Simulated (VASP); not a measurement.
# CoSn2 (I4/mcm) in VASP: single point with PBEsol

Aim: the single point of CoSn2 with PBEsol.

Everything below comes from runs of VASP 6.6.1. Logs are shortened: lines on timing, memory, paths and dates and some standing lists are left out, and cuts for length are marked.

## (1) The cell of the first run

Symmetry: I4/mcm, No. 140, tetragonal system. The conventional cell has a = 6.365 Å, b = 6.365 Å, c = 5.457 Å, α = 90.00°, β = 90.00°, γ = 90.00°. Within 3.6 Å of Sn (site symmetry m2m) lie 4 Co at 2.76 Å and 11 Sn at 2.84 to 3.39 Å. Co (site symmetry 422) has 2 Co at 2.73 Å and 8 Sn at 2.76 Å within 3.6 Å.

## (2) Single point, PBEsol, collinear spin, ferromagnetic start (18.42 Å³/atom)

The input, INCAR:

```
ALGO = Normal
EDIFF = 1E-6
ENCUT = 520
GGA = PS
ISIF = 2
ISMEAR = -1
ISPIN = 2
LASPH = T
LCHARG = F
LMAXMIX = 4
LORBIT = 11
LREAL = F
LWAVE = F
MAGMOM = 0 0 0 0 2 2
NBANDS = 50
NELM = 150
PREC = Accurate
SIGMA = 0.05
```

The input, KPOINTS:

```
k-points
0
Gamma
  7 7 7
```

The input, POSCAR:

```
CoSn2
1.0
   -3.1825000000      3.1825000000      2.7285000000
    3.1825000000     -3.1825000000      2.7285000000
    3.1825000000      3.1825000000     -2.7285000000
Sn Co
4 2
Direct
    0.8420000000      0.6580000000      0.5000000000
    0.3420000000      0.8420000000      0.1840000000
    0.1580000000      0.3420000000      0.5000000000
    0.6580000000      0.1580000000      0.8160000000
    0.7500000000      0.7500000000      0.0000000000
    0.2500000000      0.2500000000      0.0000000000
```

Potentials or basis: VASP PAW PBE potentials, release 64 (Sn_d, Co).

The run is started by

```
cat potpaw_PBE.64/Sn_d/POTCAR potpaw_PBE.64/Co/POTCAR > POTCAR
mpirun -np 1 vasp_std > vasp.out
```

OUTCAR:

```text
EDIFF = 1E-6
   ENCUT = 520
   GGA = PS
   ISIF = 2
   ISMEAR = -1
   ISPIN = 2
   LASPH = T
   LORBIT = 11
   LREAL = F
   NELM = 150
   PREC = Accurate

 ion  position               nearest neighbor table
   1  0.842  0.658  0.500-   6 2.76   5 2.76   5 2.76   6 2.76   3 2.84   3 3.19   3 3.19   2 3.39
                             4 3.39   4 3.39   2 3.39   2 3.39   4 3.39   2 3.39   4 3.39
   2  0.342  0.842  0.184-   5 2.76   6 2.76   6 2.76   5 2.76   4 2.84   4 3.19   4 3.19   3 3.39
                             1 3.39   1 3.39   3 3.39   3 3.39   1 3.39   1 3.39   3 3.39
   3  0.158  0.342  0.500-   5 2.76   6 2.76   6 2.76   5 2.76   1 2.84   1 3.19   1 3.19   2 3.39
                             4 3.39   4 3.39   2 3.39   4 3.39   2 3.39   4 3.39   2 3.39
   4  0.658  0.158  0.816-   6 2.76   5 2.76   5 2.76   6 2.76   2 2.84   2 3.19   2 3.19   3 3.39
                             1 3.39   1 3.39   3 3.39   1 3.39   3 3.39   1 3.39   3 3.39
   5  0.750  0.750  0.000-   6 2.73   6 2.73   1 2.76   2 2.76   4 2.76   2 2.76   1 2.76   4 2.76
                             3 2.76   3 2.76
   6  0.250  0.250  0.000-   5 2.73   5 2.73   2 2.76   3 2.76   4 2.76   1 2.76   3 2.76   1 2.76
                             4 2.76   2 2.76

  LATTYP: Found a body centered tetragonal cell.
 ALAT       =     6.3650000000
 C/A-ratio  =     0.8573448547

  Lattice vectors:

 A1 = (  -3.1825000000,   3.1825000000,   2.7285000000)
 A2 = (   3.1825000000,  -3.1825000000,   2.7285000000)
 A3 = (   3.1825000000,   3.1825000000,  -2.7285000000)

Analysis of symmetry for initial positions (statically):
=====================================================================
 Subroutine PRICEL returns:
 Original cell was already a primitive cell.

 Routine SETGRP: Setting up the symmetry group for a
 body centered tetragonal supercell.

 Subroutine GETGRP returns: Found 16 space group operations
 (whereof  8 operations were pure point group operations)
 out of a pool of 16 trial point group operations.

The static configuration has the point symmetry C_4h.
 The point group associated with its full space group is D_4h.

Analysis of symmetry for dynamics (positions and initial velocities):
=====================================================================
 Subroutine PRICEL returns:
 Original cell was already a primitive cell.

 Routine SETGRP: Setting up the symmetry group for a
 body centered tetragonal supercell.

 Subroutine GETGRP returns: Found 16 space group operations
 (whereof  8 operations were pure point group operations)
 out of a pool of 16 trial point group operations.

The dynamic configuration has the point symmetry C_4h.
 The point group associated with its full space group is D_4h.

Analysis of structural, dynamic, and magnetic symmetry:
=====================================================================
 Subroutine PRICEL returns:
 Original cell was already a primitive cell.

 Routine SETGRP: Setting up the symmetry group for a
 body centered tetragonal supercell.

 Subroutine GETGRP returns: Found 16 space group operations
 (whereof  8 operations were pure point group operations)
 out of a pool of 16 trial point group operations.

The overall configuration has the point symmetry C_4h.
 The point group associated with its full space group is D_4h.

 Subroutine INISYM returns: Found 16 space group operations
 (whereof  8 operations are pure point group operations),
 and found     1 'primitive' translations

----------------------------------------------------------------------------------------

                                     Primitive cell

  volume of cell :     110.5403

  direct lattice vectors                    reciprocal lattice vectors
    -3.182500000  3.182500000  2.728500000     0.000000000  0.157109191  0.183250870
     3.182500000 -3.182500000  2.728500000     0.157109191  0.000000000  0.183250870
     3.182500000  3.182500000 -2.728500000     0.157109191  0.157109191  0.000000000

  length of vectors
     5.263204798  5.263204798  5.263204798     0.241379741  0.241379741  0.222185949

  position of ions in fractional coordinates (direct lattice)
     0.842000000  0.658000000  0.500000000
     0.342000000  0.842000000  0.184000000
     0.158000000  0.342000000  0.500000000
     0.658000000  0.158000000  0.816000000
     0.750000000  0.750000000  0.000000000
     0.250000000  0.250000000  0.000000000

  ion indices of the primitive-cell ions
   primitive index   ion index
                 1           1
                 2           2
[... 62 lines left out ...]
   dimension x,y,z NGXF=    80 NGYF=   80 NGZF=   80
   ions per type =               4   2
   NGX,Y,Z   is equivalent  to a cutoff of  12.63, 12.63, 12.63 a.u.
   NGXF,Y,Z  is equivalent  to a cutoff of  25.27, 25.27, 25.27 a.u.
 SYSTEM =  unknown system
   PREC   = accura    normal or accurate (medium, high low for compatibility)
   ISTART =      0    job   : 0-new  1-cont  2-samecut
   ICHARG =      2    charge: 1-file 2-atom 10-const
   ISPIN  =      2    spin polarized calculation?
   LNONCOLLINEAR =      F non collinear calculations
   LSORBIT =      F    spin-orbit coupling
   LASPH  =      T    aspherical Exc in radial PAW
   ENCUT  =  520.0 eV  38.22 Ry    6.18 a.u.   9.79  9.79  9.79*2*pi/ulx,y,z
   NELM   =    150;   NELMIN=  2; NELMDL= -5     # of ELM steps
   EDIFF  = 0.1E-05   stopping-criterion for ELM
   LREAL  =      F    real-space projection
   EDIFFG = 0.1E-04   stopping-criterion for IOM
   NSW    =      0    number of steps for IOM
   IBRION =     -1    ionic relax: 0-MD 1-quasi-New 2-CG
   NFREE  =      0    steps in history (QN), initial steepest desc. (CG)
   ISIF   =      2    stress and relaxation
   ISYM   =      2    0-nonsym 1-usesym 2-fastsym
   POTIM  = 0.5000    time-step for ionic-motion
   TEBEG  =    0.0;   TEEND  =   0.0 temperature during run
   PSTRESS=    0.0 pullay stress
   NELECT =      74.0000    total number of electrons
   NUPDOWN=      -1.0000    fix difference up-down
   EMIN   =  10.00;   EMAX   =-10.00  energy-range for DOS
   EFERMI =   0.00;   METHOD = LEGACY
   ISMEAR =    -1;   SIGMA  =   0.05  broadening in eV -4-tet -1-fermi 0-gaus
   EFERMI_NEDOS =   21; number of points for ismear=-14 and -15
   IALGO  =     38    algorithm
   IMIX   =      4    mixing-type and parameters
     AMIX     =   0.40;   BMIX     =  1.00
     AMIX_MAG =   1.60;   BMIX_MAG =  1.00
  volume/ion in A,a.u.               =      18.42       124.33
  Fermi-wavevector in a.u.,A,eV,Ry     =   1.432117  2.706309 27.904990  2.050959
  Thomas-Fermi vector in A             =   2.551779
   LORBIT       =     11    0 simple, 1 ext, 2 COOP (PROOUT), +10 PAW based schemes
   GGA     = PS    functional components
   LHFCALC =     F    Hartree Fock is set to
   AEXX    =    0.0000 exact exchange contribution
   IVDW    =     0    specifies the selected vdW correction
   LEPSILON=     F    determine dielectric tensor
   LRPA    =     F    only Hartree local field effects (RPA)
 spin polarized calculation
  energy-cutoff  :      520.00
  volume of cell :      110.54
 maximum number of plane-waves:      3023
   NGX = 19   NGY = 19   NGZ = 19

 number of electron      74.0000012 magnetization      -0.0011092

 number of electron      74.0000012 magnetization       0.0008050

 Free energy of the ion-electron system (eV)
  ---------------------------------------------------
  ext. energy  EPLUGINS =         0.00000000
  ---------------------------------------------------
  free energy    TOTEN  =       -33.12349698 eV

  energy without entropy =      -33.09995608  energy(sigma->0) =      -33.11172653

 E-fermi :  10.3029     XC(G=0): -11.9100

 val. band max:       10.2978602006   @ k =   0.4286   0.2857   0.1429
 cond. band min:      10.3059294685   @ k =  -0.1429   0.4286   0.1429
 fundamental gap:      0.0080692679
 Fermi energy:        10.3028617618

 spin component 1

 k-point     1 :       0.0000    0.0000    0.0000
  band No.  band energies     occupation
      1     -11.2040      1.00000
      2     -11.1736      1.00000
      3     -11.1370      1.00000
      4     -11.1109      1.00000
      5     -11.1109      1.00000
      6     -11.1098      1.00000
[... 1237 lines left out ...]
     48      16.4767      0.00000
     49      17.9512      0.00000

 [... further k-points ...]

 spin component 2

 k-point     1 :       0.0000    0.0000    0.0000
  band No.  band energies     occupation
      1     -11.2040      1.00000
      2     -11.1736      1.00000
      3     -11.1370      1.00000
      4     -11.1109      1.00000
      5     -11.1109      1.00000
      6     -11.1098      1.00000
[... 1237 lines left out ...]
     48      16.4768      0.00000
     49      17.9512      0.00000

 [... further k-points ...]

 [bands above 49 left out]

------------------------ aborting loop because EDIFF is reached ----------------------------------------

  FORCE on cell =-STRESS in cart. coord.  units (eV):
  Direction    XX          YY          ZZ          XY          YZ          ZX
  --------------------------------------------------------------------------------------
  -------------------------------------------------------------------------------------
  Total       -2.7733219     -2.7733219     -2.9034398      0.0000000     -0.0000000      0.0000000
  in kB      -40.1966709    -40.1966709    -42.0826074      0.0000000     -0.0000000      0.0000000
  external PRESSURE =     -40.8253164 kB  Pullay stress =       0.0000000 kB

 VOLUME and BASIS-vectors are now :
 -----------------------------------------------------------------------------
  energy-cutoff  :      520.00
  volume of cell :      110.54
      direct lattice vectors                 reciprocal lattice vectors
    -3.182500000  3.182500000  2.728500000     0.000000000  0.157109191  0.183250870
     3.182500000 -3.182500000  2.728500000     0.157109191  0.000000000  0.183250870
     3.182500000  3.182500000 -2.728500000     0.157109191  0.157109191  0.000000000

 POSITION                                       TOTAL-FORCE (eV/Angst)
 -----------------------------------------------------------------------------------
      1.00567      2.17683      2.72850         0.605577     -0.605577     -0.000000
      2.17683     -1.00567      2.72850        -0.605577     -0.605577      0.000000
      2.17683      1.00567      0.00000        -0.605577      0.605577     -0.000000
      1.00567      4.18817      0.00000         0.605577      0.605577      0.000000
      0.00000      0.00000      4.09275         0.000000     -0.000000     -0.000000
      0.00000      0.00000      1.36425         0.000000     -0.000000     -0.000000
 -----------------------------------------------------------------------------------
    total drift:                                0.000000      0.000000     -0.000000

  FREE ENERGIE OF THE ION-ELECTRON SYSTEM (eV)
  ---------------------------------------------------
  free  energy   TOTEN  =       -33.1234969760 eV

  energy  without entropy=      -33.0999560780  energy(sigma->0) =      -33.11172653

 total charge

# of ion       s       p       d       tot
------------------------------------------
    1        1.170   1.113  10.034  12.317
    2        1.170   1.113  10.034  12.317
    3        1.170   1.113  10.034  12.317
    4        1.170   1.113  10.034  12.317
    5        0.364   0.376   7.440   8.180
    6        0.364   0.376   7.440   8.180
--------------------------------------------------
tot          5.409   5.205  55.016  65.630

 magnetization (x)

# of ion       s       p       d       tot
------------------------------------------
    1        0.000  -0.000  -0.000  -0.000
    2        0.000  -0.000  -0.000  -0.000
    3        0.000  -0.000  -0.000  -0.000
    4        0.000  -0.000  -0.000  -0.000
    5        0.000   0.000   0.000   0.000
    6        0.000   0.000   0.000   0.000
--------------------------------------------------
tot          0.000  -0.000   0.000   0.000
```

It took 9.2 min on 1 thread of Oxide Virtual Turin-like, shared host; peak memory 0.45 GiB.

Results:

| Item | Value |
| --- | --- |
| Free energy | -33.1235 eV |
| Pressure | -4.1 GPa |
| Largest force | 0.856 eV/Å |
| Band gap on the k mesh | zero (filled and empty bands overlap) |
| Net moment | 0.00 μB per cell |
| Valence electrons inside the program's atomic spheres | Sn 12.32; Co 8.18 |

Forces in eV/Å, atoms in the order of the input:
```
Sn   0.606 -0.606  0.000
Sn  -0.606 -0.606  0.000
Sn  -0.606  0.606  0.000
Sn   0.606  0.606  0.000
Co   0.000  0.000  0.000
Co   0.000  0.000  0.000
```

Caveat: the cell stands under tension; the PAW data sets were made with another functional, which shifts forces and pressure a little; spin-orbit coupling is left out, which moves the levels of the heavy elements.
